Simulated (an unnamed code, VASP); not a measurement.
## Co: VASP beside the unnamed code

```xyz
5
Lattice="2.4930 0.0000 0.0000 -1.2465 2.1590 0.0000 0.0000 0.0000 24.0739" Properties=species:S:1:pos:R:3 pbc="T T T"
Co    0.0000    0.0000    8.0395
Co    0.0000    1.4394   10.0036
Co    0.0000    0.0000   12.0370
Co    0.0000    1.4394   14.0703
Co    0.0000    0.0000   16.0344
```

Alike in both runs: functional PBE; k mesh 15 × 15 × 1; occupations fermi-dirac, width 0.1 eV; collinear spin.

The unnamed code relaxed the structure, and its values are those at the end. VASP's run is a single point on that final structure, the one shown.

|  | VASP | unnamed code |
| --- | --- | --- |
| version | VASP 6.6.1 | unnamed code |
| potentials or method | VASP PAW PBE potentials, release 64 (Co) | PAW with the unnamed code's default frozen-core files, scalar-relativistic |
| plane-wave cutoff (eV) | 520 | 420 |
| valence electrons in the cell | 45 | 85 |

VASP gave:

```
rms of the force components (eV/Å)                            : 0.012
net moment per atom (μB)                                      : 1.67
size of the moment on the site where the two differ most (μB) : 1.66
```

Problem. What did the unnamed code give for the same quantities?

Solution. rms of the force components (eV/Å): 0.000; net moment per atom (μB): 1.67; size of the moment on the site where the two differ most (μB): 1.73.

Site moments also hang on the region over which each program counts them. VASP's potentials hold 45 valence electrons a cell and the unnamed code's 85, so a difference there can come from the potentials and not from the codes. The unnamed code's warnings: stress scf threshold loose.

How long it took:

- unnamed code: 71 s of wall time on 3 threads of an Intel Xeon Platinum 8488C (Sapphire Rapids), started by `dft run input.yaml --threads 3 --pin off --max-ram 9216MiB --backend cpu --events-out ev --progress --plain --runs-dir out`.

Each run was timed once on a shared host, so it is rough. The unnamed code's time covers its whole relaxation, of 4 steps. The unnamed code was a development build. These times show the scale of the cost.
